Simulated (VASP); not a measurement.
Set up this calculation in VASP 6.6.1, as the native input.

* Task: single point
* Functional: PBE
* Potentials or basis: VASP PAW PBE potentials, release 64 (Cm, As)
* Cutoff: 520 eV
* k mesh: 8 × 8 × 8
* Occupations: gaussian, width 0.05 eV
* Spin: collinear spin
* Starting moments: [7.0, 0.0] μB
* Dipole correction: no
* Further INCAR settings: ALGO = Normal; EDIFF = 1e-06; NBANDS = 22

The structure of CmAs lies in POSCAR:

```
CmAs
1.0
    0.0000000000      2.9504988144      2.9504988144
    2.9504988144      0.0000000000      2.9504988144
    2.9504988144      2.9504988144      0.0000000000
Cm As
1 1
Direct
    0.5000000000      0.5000000000      0.5000000000
    0.0000000000      0.0000000000      0.0000000000
```

The input as run:

INCAR

```
SYSTEM = CmAs
PREC = Accurate ; ENCUT = 520
EDIFF = 1E-6 ; ISMEAR = 0
SIGMA = 0.05 ; LREAL = .FALSE.
LASPH = .TRUE. ; NELM = 150
ALGO = Normal ; ISIF = 2
LWAVE = .FALSE. ; LCHARG = .FALSE.
ISPIN = 2 ; MAGMOM = 7 0
LORBIT = 11 ; LMAXMIX = 6
GGA = PE ; NBANDS = 22
```

KPOINTS

```
Automatic mesh
0
G
  8 8 8
  0 0 0
```

Potentials or basis: VASP PAW PBE potentials, release 64 (Cm, As).

Command:

```bash
$ cat potpaw_PBE.64/Cm/POTCAR potpaw_PBE.64/As/POTCAR > POTCAR
$ mpirun -np 1 vasp_std > vasp.out
```

Results of the run:

```yaml
Pressure: 0.5 GPa
Band_gap_on_the_k_mesh: zero (filled and empty bands overlap)
Net_moment: 6.97 μB per cell
Site_moments: Cm +6.74; As -0.09 μB
Valence_electrons_inside_the_program's_atomic_spheres: Cm 16.14; As 2.87
```

Caveat: the magnetic or orbital state may not be the lowest; spin-orbit coupling is left out, which moves the levels of the heavy elements.

Wall time 46 s on 1 thread of Intel(R) Xeon(R) 6975P-C (Granite Rapids) (shared host), peak memory 0.25 GiB.
